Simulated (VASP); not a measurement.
Write the native input for VASP 6.6.1 that does the following.

- Task: single point
- Functional: r2SCAN
- Dispersion: D3(BJ)
- Potentials or basis: VASP PAW PBE potentials, release 64 (C, O, H)
- Cutoff: 580 eV
- k mesh: 1 × 1 × 1
- Occupations: fermi-dirac, width 0.02 eV
- Spin: no spin polarisation
- Dipole correction: no
- Further INCAR settings: LREAL = Auto; ALGO = Normal; EDIFF = 1e-06; NBANDS = 66

The system is H4CO.

```xyz
36
Lattice="7.6186 0.0000 0.0000 0.0000 7.6186 0.0000 0.0000 0.0000 7.6186" Properties=species:S:1:pos:R:3 pbc="T T T"
C     5.4812    7.1012    0.9353
C     0.6799    1.4585    6.5102
C     6.3636    5.0720    5.1759
C     4.4659    1.2170    4.3018
C     3.9933    3.5025   -0.0514
C     2.3187    4.4205    3.6827
O     6.2383    6.4509    1.9456
O    -0.0472    0.9934    5.4064
O     5.1490    5.2461    4.4103
O     4.9888    1.0163    5.5277
O     3.9054    2.2417    0.5485
O     2.4528    4.8500    5.0771
H     4.8937    7.7811    1.5352
H     6.7687    5.7588    1.5731
H     6.1943    7.7044    0.2385
H     4.9632    6.4336    0.3484
H     0.2219    2.4648    6.9102
H     0.6359    0.3374    5.0034
H     0.5793    0.8012    7.4160
H     1.6678    1.6157    6.2682
H     6.2247    3.9926    5.5291
H     5.3684    5.8340    3.6770
H     7.2783    4.9890    4.5788
H     6.4530    5.6402    6.1004
H     3.4178    1.2757    4.4146
H     5.9004    1.2752    5.2901
H     4.8015    2.0782    3.6766
H     4.7630    0.3363    3.6690
H     3.0186    4.0742   -0.0837
H     4.3119    1.6037   -0.0414
H     4.6474    4.0969    0.5206
H     4.5382    3.4594   -0.9601
H     1.3056    3.8754    3.6603
H     3.3662    5.3188    4.9166
H     2.5121    5.1826    2.8835
H     2.9051    3.5691    3.3985
```

One way to write it, as run:

POSCAR

```
H4CO
1.0
    7.6185600000      0.0000000000      0.0000000000
    0.0000000000      7.6185600000      0.0000000000
    0.0000000000      0.0000000000      7.6185600000
C O H
6 6 24
Direct
    0.7194535450      0.9320921539      0.1227659820
    0.0892425865      0.1914403772      0.8545184392
    0.8352759577      0.6657426075      0.6793803553
    0.5861868910      0.1597414735      0.5646473874
    0.5241541709      0.4597325479     -0.0067466818
    0.3043488533      0.5802277596      0.4833853117
    0.8188292801      0.8467348160      0.2553763441
   -0.0061953965      0.1303920951      0.7096354167
    0.6758495044      0.6885946951      0.5788889239
    0.6548219086      0.1333979125      0.7255570607
    0.5126165575      0.2942419565      0.0719952327
    0.3219506048      0.6366032426      0.6664120254
    0.6423392347      1.0213347404      0.2015078965
    0.8884487357      0.7558908770      0.2064825899
    0.8130539105      1.0112672211      0.0313051285
    0.6514616935      0.8444640457      0.0457304267
    0.0291262391      0.3235257056      0.9070217994
    0.0834672169      0.0442865843      0.6567382812
    0.0760379914      0.1051642305      0.9734122984
    0.2189127604      0.2120741977      0.8227539062
    0.8170441658      0.5240622900      0.7257408224
    0.7046475974      0.7657615087      0.4826371388
    0.9553380166      0.6548481603      0.6010059644
    0.8470104587      0.7403236307      0.8007287466
    0.4486149614      0.1674463416      0.5794533350
    0.7744770665      0.1673807124      0.6943700647
    0.6302372102      0.2727812080      0.4825846354
    0.6251837618      0.0441422001      0.4815870716
    0.3962166079      0.5347729755     -0.0109863281
    0.5659730973      0.2104990969     -0.0054340978
    0.6100102907      0.5377525412      0.0683331233
    0.5956768733      0.4540753108     -0.1260211904
    0.1713709677      0.5086788054      0.4804451235
    0.4418420279      0.6981371808      0.6453450521
    0.3297342280      0.6802597866      0.3784835980
    0.3813187794      0.4684743574      0.4460816742
```

INCAR.step1

```
PREC = Accurate ; ENCUT = 580
ISMEAR = -1 ; SIGMA = 0.02
LREAL = Auto ; LASPH = T
NELM = 120 ; NBANDS = 66
GGA = PE ; ALGO = Normal
EDIFF = 1E-5 ; LWAVE = T
LCHARG = F ; GGA_COMPAT = F
```

INCAR.step2

```
PREC = Accurate ; ENCUT = 580
EDIFF = 1E-6 ; ISMEAR = -1
SIGMA = 0.02 ; LREAL = Auto
LASPH = T ; NELM = 120
ALGO = Normal ; ISIF = 2
LWAVE = F ; LCHARG = T
METAGGA = R2SCAN ; LMIXTAU = T
IVDW = 12 ; VDW_S6 = 1.0
VDW_S8 = 0.78981345 ; VDW_A1 = 0.49484001
VDW_A2 = 5.73083694 ; LELF = T
LVHAR = T ; NBANDS = 66
ISTART = 1 ; GGA_COMPAT = F
```

KPOINTS

```
regular mesh
0
Gamma
  1 1 1
```

Potentials or basis: VASP PAW PBE potentials, release 64 (C, O, H).

The run is started by

```sh
$ cat potpaw_PBE.64/C/POTCAR potpaw_PBE.64/O/POTCAR potpaw_PBE.64/H/POTCAR > POTCAR
$ cp INCAR.step1 INCAR
$ mpirun -np 1 vasp_gam > vasp.out
$ cp INCAR.step2 INCAR
$ mpirun -np 1 vasp_gam > vasp.out
```

It gave:

```
Pressure                   : 0.0 GPa
Largest force              : 4.783 eV/Å
Band gap on the k mesh     : 4.83 eV
Dispersion energy per atom : -0.015 eV
```

Caveat: the k points lie up to 0.82 Å⁻¹ apart; the atoms stand as in a frame of molecular dynamics; the PAW data sets were made with another functional, which shifts forces and pressure a little.

It took 9.4 min on 1 thread of Intel Xeon 8481C (shared host), peak memory 0.54 GiB.
